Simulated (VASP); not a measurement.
# Hf4Si4O15 (a cell with a defect) in VASP: notebook

Runs on Hf4Si4O15 (a cell with a defect). Level: PBE. Tasks: single point.

Everything below comes from runs of VASP 6.6.1. Logs are shortened: lines on timing, memory, paths and dates and some standing lists are left out, and cuts for length are marked.

### 1 The cell of the first run

The cell holds a defect, 23 atoms: a = 6.647 Å, b = 6.647 Å, c = 6.015 Å, α = 90.00°, β = 90.00°, γ = 90.00°.

### 2 Single point, PBE

The input, INCAR:

```
ALGO = Normal
EDIFF = 1E-6
ENCUT = 520
GGA = PE
GGA_COMPAT = F
ISIF = 2
ISMEAR = -1
LASPH = T
LCHARG = F
LREAL = F
LWAVE = F
NBANDS = 90
NELECT = 144.0
NELM = 120
PREC = Accurate
SIGMA = 0.01
```

The input, KPOINTS:

```
k-points
0
Gamma
  1 1 1
```

The input, POSCAR:

```
Hf4Si4O15
1.0
    6.6465279200      0.0000000000      0.0000000000
    0.0000000000      6.6465279200      0.0000000000
    0.0000000000      0.0000000000      6.0147349600
Hf Si O
4 4 15
Direct
    0.0212771317      0.0004185897     -0.0042872832
    0.5064167774      0.5003849017      0.5192718827
    0.0009009884      0.5004199872      0.2463176904
    0.5095946830      0.0003925337      0.7530568548
   -0.1150852871      0.5003982948      0.8284934701
    0.5182363731      0.0003770694      0.2529801913
    0.0088571880      0.0003994773      0.5022108473
    0.4633899465      0.5003812910     -0.0078969009
    0.0103829774      0.8021796470      0.3372203816
    0.4475175401      0.3179976828      0.8109908732
    0.6998229315      0.0003860192      0.0691001624
    0.3238646760      0.0003681835      0.0865315619
    0.8128979882      0.5003784561      0.5707217805
    0.0103661551      0.1985666007      0.3371322812
    0.4475499313      0.6827577479      0.8109762669
    0.3202104639      0.5003879941      0.2165788218
    0.8205291205      0.0004184663      0.6762443858
    0.0118108448      0.6877142577      0.9211992825
    0.5239909308      0.1955455731      0.4218833453
    0.0118363905      0.3130924190      0.9211488956
    0.5240183411      0.8052159192      0.4218998757
    0.1998859477      0.0004031625      0.6704552352
    0.7094824738      0.5003802730      0.0543014728
```

Potentials or basis: VASP PAW PBE potentials, release 64 (Hf_pv, Si, O).

Launch:

```console
$ cat potpaw_PBE.64/Hf_pv/POTCAR potpaw_PBE.64/Si/POTCAR potpaw_PBE.64/O/POTCAR > POTCAR
$ mpirun -np 1 vasp_gam > vasp.out
```

OUTCAR:

```text
EDIFF = 1E-6
   ENCUT = 520
   GGA = PE
   ISIF = 2
   ISMEAR = -1
   LASPH = T
   LREAL = F
   NELECT = 144.0
   NELM = 120
   PREC = Accurate

 ion  position               nearest neighbor table
   1  0.021  0.000  0.996-  12 2.08  20 2.13  18 2.13  11 2.18  22 2.29  17 2.34  14 2.44   9 2.44
                             7 2.97   7 3.05   4 3.56   3 3.65   3 3.65   4 3.70
   2  0.506  0.500  0.519-  13 2.06  21 2.11  19 2.11  15 2.17  10 2.17  16 2.20   8 2.86   5 3.13
                             8 3.18   4 3.61   4 3.61   3 3.67   3 3.74
   3  0.001  0.500  0.246-   9 2.08  14 2.08  16 2.13  23 2.26  13 2.32  18 2.32  20 2.32   5 2.63
                             8 3.43   1 3.65   1 3.65   2 3.67   2 3.74
   4  0.510  0.000  0.753-  22 2.12  17 2.12  10 2.18  15 2.18  11 2.28  12 2.36  19 2.38  21 2.38
                             6 3.01   6 3.01   1 3.56   2 3.61   2 3.61   1 3.70
   5  0.885  0.500  0.828-  20 1.60  18 1.60  13 1.62  23 1.79   3 2.63   8 2.97   2 3.13
   6  0.518  0.000  0.253-  12 1.63  11 1.64  19 1.65  21 1.65   4 3.01   4 3.01
   7  0.009  0.000  0.502-  22 1.62  17 1.63   9 1.65  14 1.65   1 2.97   1 3.05
   8  0.463  0.500  0.992-  10 1.63  15 1.63  16 1.65  23 1.68   2 2.86   5 2.97   2 3.18   3 3.43

   9  0.010  0.802  0.337-   7 1.65   3 2.08   1 2.44
  10  0.448  0.318  0.811-   8 1.63   2 2.17   4 2.18
  11  0.700  0.000  0.069-   6 1.64   1 2.18   4 2.28
  12  0.324  0.000  0.087-   6 1.63   1 2.08   4 2.36
  13  0.813  0.500  0.571-   5 1.62   2 2.06   3 2.32
  14  0.010  0.199  0.337-   7 1.65   3 2.08   1 2.44
  15  0.448  0.683  0.811-   8 1.63   2 2.17   4 2.18
  16  0.320  0.500  0.217-   8 1.65   3 2.13   2 2.20
  17  0.821  0.000  0.676-   7 1.63   4 2.12   1 2.34
  18  0.012  0.688  0.921-   5 1.60   1 2.13   3 2.32
  19  0.524  0.196  0.422-   6 1.65   2 2.11   4 2.38
  20  0.012  0.313  0.921-   5 1.60   1 2.13   3 2.32
  21  0.524  0.805  0.422-   6 1.65   2 2.11   4 2.38
  22  0.200  0.000  0.670-   7 1.62   4 2.12   1 2.29
  23  0.709  0.500  0.054-   8 1.68   5 1.79   3 2.26

  LATTYP: Found a simple tetragonal cell.
 ALAT       =     6.6465279200
 C/A-ratio  =     0.9049439094

  Lattice vectors:

 A1 = (   6.6465279200,   0.0000000000,   0.0000000000)
 A2 = (   0.0000000000,   6.6465279200,   0.0000000000)
 A3 = (   0.0000000000,   0.0000000000,   6.0147349600)

Analysis of symmetry for initial positions (statically):
=====================================================================
 Subroutine PRICEL returns:
 Original cell was already a primitive cell.

 Routine SETGRP: Setting up the symmetry group for a
 simple tetragonal supercell.

 Subroutine GETGRP returns: Found  1 space group operations
 (whereof  1 operations were pure point group operations)
 out of a pool of 16 trial point group operations.

The static configuration has the point symmetry C_1 .

Analysis of symmetry for dynamics (positions and initial velocities):
=====================================================================
 Subroutine PRICEL returns:
 Original cell was already a primitive cell.

 Routine SETGRP: Setting up the symmetry group for a
 simple tetragonal supercell.

 Subroutine GETGRP returns: Found  1 space group operations
 (whereof  1 operations were pure point group operations)
 out of a pool of 16 trial point group operations.

The dynamic configuration has the point symmetry C_1 .

 Subroutine INISYM returns: Found  1 space group operations
 (whereof  1 operations are pure point group operations),
 and found     1 'primitive' translations

----------------------------------------------------------------------------------------

                                     Primitive cell

  volume of cell :     265.7089

  direct lattice vectors                    reciprocal lattice vectors
     6.646527920  0.000000000  0.000000000     0.150454495  0.000000000  0.000000000
     0.000000000  6.646527920  0.000000000     0.000000000  0.150454495  0.000000000
     0.000000000  0.000000000  6.014734960     0.000000000  0.000000000  0.166258365

  length of vectors
     6.646527920  6.646527920  6.014734960     0.150454495  0.150454495  0.166258365

  position of ions in fractional coordinates (direct lattice)
     0.021277132  0.000418590  0.995712717
     0.506416777  0.500384902  0.519271883
     0.000900988  0.500419987  0.246317690
     0.509594683  0.000392534  0.753056855
     0.884914713  0.500398295  0.828493470
     0.518236373  0.000377069  0.252980191
[... 15 lines left out ...]
     0.199885948  0.000403162  0.670455235
     0.709482474  0.500380273  0.054301473

  ion indices of the primitive-cell ions
   primitive index   ion index
                 1           1
                 2           2
                 3           3
                 4           4
                 5           5
                 6           6
[... 15 lines left out ...]
                22          22
                23          23

----------------------------------------------------------------------------------------

 KPOINTS: k-points

Automatic generation of k-mesh.
 Grid dimensions read from file:
 generate k-points for:    1    1    1

 Generating k-lattice:

  Cartesian coordinates                     Fractional coordinates (reciprocal lattice)
     0.150454495  0.000000000  0.000000000     1.000000000  0.000000000  0.000000000
     0.000000000  0.150454495  0.000000000     0.000000000  1.000000000  0.000000000
     0.000000000  0.000000000  0.166258365     0.000000000  0.000000000  1.000000000

  Length of vectors
     0.150454495  0.150454495  0.166258365

  Shift w.r.t. Gamma in fractional coordinates (k-lattice)
     0.000000000  0.000000000  0.000000000

 Subroutine IBZKPT returns following result:
 ===========================================

 Found      1 irreducible k-points:

 Following reciprocal coordinates:
            Coordinates               Weight
  0.000000  0.000000  0.000000      1.000000
   k-points           NKPTS =      1   k-points in BZ     NKDIM =      1   number of bands    NBANDS=     90
   number of dos      NEDOS =    301   number of ions     NIONS =     23
   total plane-waves  NPLWV = 120000
   dimension x,y,z NGX =    50 NGY =   50 NGZ =   48
   dimension x,y,z NGXF=   100 NGYF=  100 NGZF=   96
   ions per type =               4   4  15
   NGX,Y,Z   is equivalent  to a cutoff of  12.51, 12.51, 13.27 a.u.
   NGXF,Y,Z  is equivalent  to a cutoff of  25.01, 25.01, 26.53 a.u.
 SYSTEM =  unknown system
   PREC   = accura    normal or accurate (medium, high low for compatibility)
   ISTART =      0    job   : 0-new  1-cont  2-samecut
   ICHARG =      2    charge: 1-file 2-atom 10-const
   ISPIN  =      1    spin polarized calculation?
   LNONCOLLINEAR =      F non collinear calculations
   LSORBIT =      F    spin-orbit coupling
   LASPH  =      T    aspherical Exc in radial PAW
   ENCUT  =  520.0 eV  38.22 Ry    6.18 a.u.  12.36 12.36 11.18*2*pi/ulx,y,z
   NELM   =    120;   NELMIN=  2; NELMDL= -5     # of ELM steps
   EDIFF  = 0.1E-05   stopping-criterion for ELM
   LREAL  =      F    real-space projection
   EDIFFG = 0.1E-04   stopping-criterion for IOM
   NSW    =      0    number of steps for IOM
   IBRION =     -1    ionic relax: 0-MD 1-quasi-New 2-CG
   NFREE  =      0    steps in history (QN), initial steepest desc. (CG)
   ISIF   =      2    stress and relaxation
   ISYM   =      2    0-nonsym 1-usesym 2-fastsym
   POTIM  = 0.5000    time-step for ionic-motion
   TEBEG  =    0.0;   TEEND  =   0.0 temperature during run
   PSTRESS=    0.0 pullay stress
   NELECT =     144.0000    total number of electrons
   NUPDOWN=      -1.0000    fix difference up-down
   EMIN   =  10.00;   EMAX   =-10.00  energy-range for DOS
   EFERMI =   0.00;   METHOD = LEGACY
   ISMEAR =    -1;   SIGMA  =   0.01  broadening in eV -4-tet -1-fermi 0-gaus
   EFERMI_NEDOS =   21; number of points for ismear=-14 and -15
   IALGO  =     38    algorithm
   IMIX   =      4    mixing-type and parameters
     AMIX     =   0.40;   BMIX     =  1.00
     AMIX_MAG =   1.60;   BMIX_MAG =  1.00
  volume/ion in A,a.u.               =      11.55        77.96
  Fermi-wavevector in a.u.,A,eV,Ry     =   1.334731  2.522275 24.238857  1.781506
  Thomas-Fermi vector in A             =   2.463489
   LORBIT       =      0    0 simple, 1 ext, 2 COOP (PROOUT), +10 PAW based schemes
   GGA     = PE    functional components
   LHFCALC =     F    Hartree Fock is set to
   AEXX    =    0.0000 exact exchange contribution
   IVDW    =     0    specifies the selected vdW correction
   LEPSILON=     F    determine dielectric tensor
   LRPA    =     F    only Hartree local field effects (RPA)
 non-spin polarized calculation
  energy-cutoff  :      520.00
  volume of cell :      265.71
 maximum number of plane-waves:      3592
 NGX is ok and might be reduce to    50
   NGX = 25   NGY = 25   NGZ = 23

 number of electron     143.9999971 magnetization

 Free energy of the ion-electron system (eV)
  ---------------------------------------------------
  ext. energy  EPLUGINS =         0.00000000
  ---------------------------------------------------
  free energy    TOTEN  =      -213.97217560 eV

  energy without entropy =     -213.97217560  energy(sigma->0) =     -213.97217560

 E-fermi :   3.2258     XC(G=0): -10.6014

 val. band max:        2.9857777973   @ k =   0.0000   0.0000   0.0000
 cond. band min:       6.3611026546   @ k =   0.0000   0.0000   0.0000
 fundamental gap:      3.3753248573
 Fermi energy:         3.2258499975

 k-point     1 :       0.0000    0.0000    0.0000
  band No.  band energies     occupation
      1     -27.3447      2.00000
      2     -27.2496      2.00000
      3     -27.1421      2.00000
      4     -27.0906      2.00000
      5     -26.9944      2.00000
      6     -26.8827      2.00000
[... 76 lines left out ...]
     83       9.2163      0.00000
     84       9.4077      0.00000
 [bands above 84 left out]

------------------------ aborting loop because EDIFF is reached ----------------------------------------

  FORCE on cell =-STRESS in cart. coord.  units (eV):
  Direction    XX          YY          ZZ          XY          YZ          ZX
  --------------------------------------------------------------------------------------
  -------------------------------------------------------------------------------------
  Total      -20.8938085    -31.8226430    -13.2853122      0.0002343      0.0008544      4.5557872
  in kB     -125.9859253   -191.8848415    -80.1080545      0.0014127      0.0051521     27.4705814
  external PRESSURE =    -132.6596071 kB  Pullay stress =       0.0000000 kB

 VOLUME and BASIS-vectors are now :
 -----------------------------------------------------------------------------
  energy-cutoff  :      520.00
  volume of cell :      265.71
      direct lattice vectors                 reciprocal lattice vectors
     6.646527920  0.000000000  0.000000000     0.150454495  0.000000000  0.000000000
     0.000000000  6.646527920  0.000000000     0.000000000  0.150454495  0.000000000
     0.000000000  0.000000000  6.014734960     0.000000000  0.000000000  0.166258365

 POSITION                                       TOTAL-FORCE (eV/Angst)
 -----------------------------------------------------------------------------------
      0.14142      0.00278      5.98895         0.037283      0.000471     -0.052280
      3.36591      3.32582      3.12328         0.059185     -0.000675      0.049326
      0.00599      3.32606      1.48154         0.015722     -0.000855     -0.069820
      3.38704      0.00261      4.52944        -0.053391     -0.000216     -0.007462
      5.88161      3.32591      4.98317        -0.023574      0.000567     -0.000020
      3.44447      0.00251      1.52161        -0.010266      0.000095      0.013542
[... 15 lines left out ...]
      1.32855      0.00268      4.03261         0.147974     -0.000174      0.125846
      4.71560      3.32579      0.32661         0.095369     -0.000109      0.066296
 -----------------------------------------------------------------------------------
    total drift:                                0.000766      0.000400     -0.000470

  FREE ENERGIE OF THE ION-ELECTRON SYSTEM (eV)
  ---------------------------------------------------
  free  energy   TOTEN  =      -213.9721756034 eV

  energy  without entropy=     -213.9721756034  energy(sigma->0) =     -213.97217560
```

Wall time 52 s (1 thread of Intel Xeon (Emerald Rapids), shared host); peak memory 0.32 GiB.

What came out:

```
Free energy   : -213.9722 eV
Largest force : 0.209 eV/Å
```

Forces in eV/Å, atoms in the order of the input:
```
Hf   0.037  0.000 -0.052
Hf   0.059 -0.001  0.049
Hf   0.016 -0.001 -0.070
Hf  -0.053  0.000 -0.007
Si  -0.024  0.001  0.000
Si  -0.010  0.000  0.014
Si   0.007  0.001 -0.008
Si  -0.023  0.000  0.039
O   -0.003 -0.154 -0.098
O    0.055 -0.122 -0.143
O    0.118  0.000 -0.125
O   -0.158  0.000 -0.118
O   -0.108  0.000 -0.124
O   -0.003  0.154 -0.097
O    0.054  0.123 -0.143
O   -0.094  0.000  0.134
O   -0.151  0.000  0.117
O    0.025  0.172  0.114
O   -0.007  0.138  0.106
O    0.026 -0.173  0.115
O   -0.007 -0.138  0.105
O    0.148  0.000  0.126
O    0.095  0.000  0.066
```

Caveat: the k points lie up to 1.04 Å⁻¹ apart, too coarse for converged energies, forces and pressures; the cell carries a net charge on a neutralising background, which shifts energy and pressure; the cell is charged against a uniform background, so pressure and absolute levels hang on convention; spin-orbit coupling is left out, which moves the levels of the heavy elements.

### 3 Single point, PBE

The input, INCAR:

```
SYSTEM = Hf4Si4O15
  PREC = Accurate
  ENCUT = 520
  EDIFF = 1E-6
  ISMEAR = -1
  SIGMA = 0.01
  LREAL = .FALSE.
  LASPH = .TRUE.
  NELM = 120
  ALGO = Normal
  ISIF = 2
  LWAVE = .FALSE.
  LCHARG = .TRUE.
  GGA = PE
  LELF = .TRUE.
  LVHAR = .TRUE.
  NBANDS = 90
  GGA_COMPAT = .FALSE.
```

The input, KPOINTS:

```
Automatic mesh
0
G
  1 1 1
  0 0 0
```

The input, POSCAR:

```
Hf4Si4O15
1.0
    6.6465279200      0.0000000000      0.0000000000
    0.0000000000      6.6465279200      0.0000000000
    0.0000000000      0.0000000000      6.0147349600
Hf Si O
4 4 15
Direct
   -0.0034715870      0.0012915014     -0.0017669939
    0.5088745644      0.5013301742      0.5221348939
   -0.0064517896      0.5012913569      0.2405593945
    0.4956810593      0.0013322746      0.7529844673
    0.0327372431      0.5013182883      0.7297791223
    0.4965800249      0.0013379918      0.2552135730
   -0.0043558081      0.0013212914      0.4976425428
    0.4916217970      0.5013420601      0.0115313477
   -0.0027211200      0.8130100505      0.3239233338
    0.4953389258      0.3153163614      0.8318951763
    0.6855669689      0.0013233977      0.0813518805
    0.3101772873      0.0013587545      0.0788626603
    0.8224965073      0.5013298733      0.5642235315
   -0.0027324041      0.1896566170      0.3239594118
    0.4952772394      0.6873730247      0.8319036555
    0.3068072570      0.5013173856      0.1890944501
    0.8070701071      0.0013033873      0.6722981190
    0.0074802966      0.6877616486      0.9155036816
    0.4950520090      0.1907791580      0.4296493557
    0.0074474975      0.3149328529      0.9155743415
    0.4950046159      0.8119127859      0.4296688079
    0.1855932924      0.0013489750      0.6695945917
    0.6826929872      0.5013865946      0.1773707415
```

Potentials or basis: VASP PAW PBE potentials, release 64 (Hf_pv, Si, O).

Launch:

```console
$ cat potpaw_PBE.64/Hf_pv/POTCAR potpaw_PBE.64/Si/POTCAR potpaw_PBE.64/O/POTCAR > POTCAR
$ mpirun -np 1 vasp_gam > vasp.out
```

It took 65 s on 1 thread of Intel Xeon (Emerald Rapids), shared host; peak memory 0.32 GiB.

It converged, with:

```yaml
Free_energy: -204.9590 eV
Pressure: -4.1 GPa
Largest_force: 0.199 eV/Å
```

Forces in eV/Å, atoms in the order of the input:
```
Hf   0.002  0.001  0.008
Hf   0.127  0.001  0.004
Hf  -0.063  0.001 -0.031
Hf  -0.005  0.000 -0.010
Si   0.029  0.000 -0.052
Si  -0.001  0.000  0.005
Si  -0.001  0.000  0.002
Si   0.008  0.000  0.001
O   -0.001 -0.135 -0.115
O   -0.002 -0.112 -0.135
O    0.142  0.000 -0.116
O   -0.131  0.000 -0.123
O   -0.114  0.000 -0.113
O   -0.001  0.134 -0.115
O   -0.002  0.111 -0.136
O   -0.162  0.001  0.097
O   -0.137  0.001  0.116
O   -0.004  0.133  0.122
O    0.006  0.125  0.122
O   -0.004 -0.135  0.121
O    0.007 -0.125  0.122
O    0.140  0.000  0.117
O    0.166  0.000  0.110
```

Stress tensor (GPa, compression positive):
```
-5.34  0.00  0.96
 0.00 -6.57  0.00
 0.96  0.00 -0.52
```

Levels at points of the mesh, in eV from the Fermi level:
```
           k point  band 69  band 70  band 71  band 72  band 73  band 74  band 75  band 76  band 77  band 78
(0.00, 0.00, 0.00)    -1.91    -1.85    -1.79    -1.32    -0.35     3.75     3.96     4.18     4.25     4.39
```

Caveat: the k points lie up to 1.04 Å⁻¹ apart, too coarse for converged energies, forces and pressures; spin-orbit coupling is left out, which moves the levels of the heavy elements.
